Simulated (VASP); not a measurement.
Set up this calculation in VASP 6.6.1, as the native input.

```
Task                   : relaxation of cell and atoms
Functional             : LDA
Potentials or basis    : VASP PAW LDA potentials, release 64 (Al, N)
Cutoff                 : 600 eV
k mesh                 : 9 × 9 × 6
Occupations            : gaussian, width 0.02 eV
Spin                   : no spin polarisation
Dipole correction      : no
Further INCAR settings : ALGO = Normal; EDIFF = 1e-07; IBRION = 2; EDIFFG = -0.002; NSW = 100; ISIF = 3
```

The structure of AlN lies in POSCAR:

```
AlN
1.0
    3.1285881400      0.0000000000      0.0000000000
   -1.5642940700      2.7094368000      0.0000000000
    0.0000000000      0.0000000000      5.0169550000
Al N
2 2
Direct
    0.6666666700      0.3333333300      0.4992870000
    0.3333333300      0.6666666700      0.9992870000
    0.6666666700      0.3333333300      0.8807130000
    0.3333333300      0.6666666700      0.3807130000
```

The input as run:

INCAR

```
SYSTEM = AlN
PREC = Accurate
ENCUT = 600
EDIFF = 1E-7
ISMEAR = 0
SIGMA = 0.02
LREAL = .False.
LASPH = .True.
NELM = 120
ALGO = Normal
ISIF = 3
LWAVE = .False.
LCHARG = .False.
IBRION = 2
NSW = 100
EDIFFG = -0.002
GGA_COMPAT = .False.
NELMIN = 4
```

KPOINTS

```
Automatic mesh
0
Gamma
  9 9 6
  0 0 0
```

Potentials or basis: VASP PAW LDA potentials, release 64 (Al, N).

The run is started by

```sh
$ cat potpaw_LDA.64/Al/POTCAR potpaw_LDA.64/N/POTCAR > POTCAR
$ mpirun -np 1 vasp_std > vasp.out
```

Results of the run:

* Relaxed volume: 10.24 Å³/atom
* Relaxed cell: a = 3.091 Å, b = 3.091 Å, c = 4.948 Å, α = 90.00°, β = 90.00°, γ = 120.00°
* Space group after relaxing (to 0.1 Å): P6_3mc (No. 186)
* Energy gained by relaxing: 9.5 meV/atom
* Ionic steps: 8
* Pressure after relaxing: 0.0 GPa
* Band gap on the k mesh: 4.40 eV

Wall time 120 s on 1 thread of Intel(R) Xeon(R) Processor (Emerald Rapids), with other jobs on the host, peak memory 0.17 GiB.
